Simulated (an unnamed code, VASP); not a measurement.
# One calculation of K4Mn2O, two programs

```
K O Mn
1.0
     0.00000    4.77827    0.00000
     4.77827    0.00000    0.00000
     2.38913    2.38913   -7.67448
K O Mn
4 1 2
Cartesian
  0.0000 2.3891 0.0000
  2.3891 0.0000 0.0000
  2.3891 2.3891 -5.2908
  4.7783 4.7783 -2.3837
  0.0000 0.0000 0.0000
  2.3891 2.3891 -2.2425
  4.7783 4.7783 -5.4320
```

Alike in both runs: task single point; functional r2SCAN; k mesh 5 × 5 × 5; collinear spin.

```csv
,VASP,unnamed code
version,VASP 6.6.1,unnamed code
potentials or method,"VASP PAW PBE potentials, release 64 (K_sv, O, Mn_pv)",PAW plane waves
plane-wave cutoff (eV),520,500
occupations,"fermi-dirac, width 0.1 eV",fermi-dirac
valence electrons in the cell,68,72
```

The unnamed code gave:

```
pressure (GPa)                                                : 10.3
traceless stress, the component that is largest in VASP (GPa) : 0.21
rms of the force components (eV/Å)                            : 0.174
net moment per atom (μB)                                      : 0.00
size of the moment on the site where the two differ most (μB) : 4.46
```

Task: Which values does VASP return?

Result: Pressure (GPa): 10.5; traceless stress, the component that is largest in VASP (GPa): 0.21; rms of the force components (eV/Å): 0.181; net moment per atom (μB): 0.00; size of the moment on the site where the two differ most (μB): 4.29.

VASP's potentials were made for PBE, not for r2SCAN. Site moments also hang on the region over which each program counts them. Atom by atom the forces differ by 0.018 eV/Å (rms over components). VASP's potentials hold 68 valence electrons a cell and the unnamed code's 72, so a difference there can come from the potentials and not from the codes. The unnamed code's warnings: stability check not made.

Run times:

- unnamed code: 11 min of wall time on 1 thread of an Arm Neoverse V1, started by `dft run input.yaml --threads 1 --pin off --max-ram 2560MiB --backend cpu --events-out ev --progress --plain --runs-dir out`.

Each time is that of a single run on a host shared with other jobs, which can slow it. A run may also have computed things that aren't shown. The unnamed code was a development build.
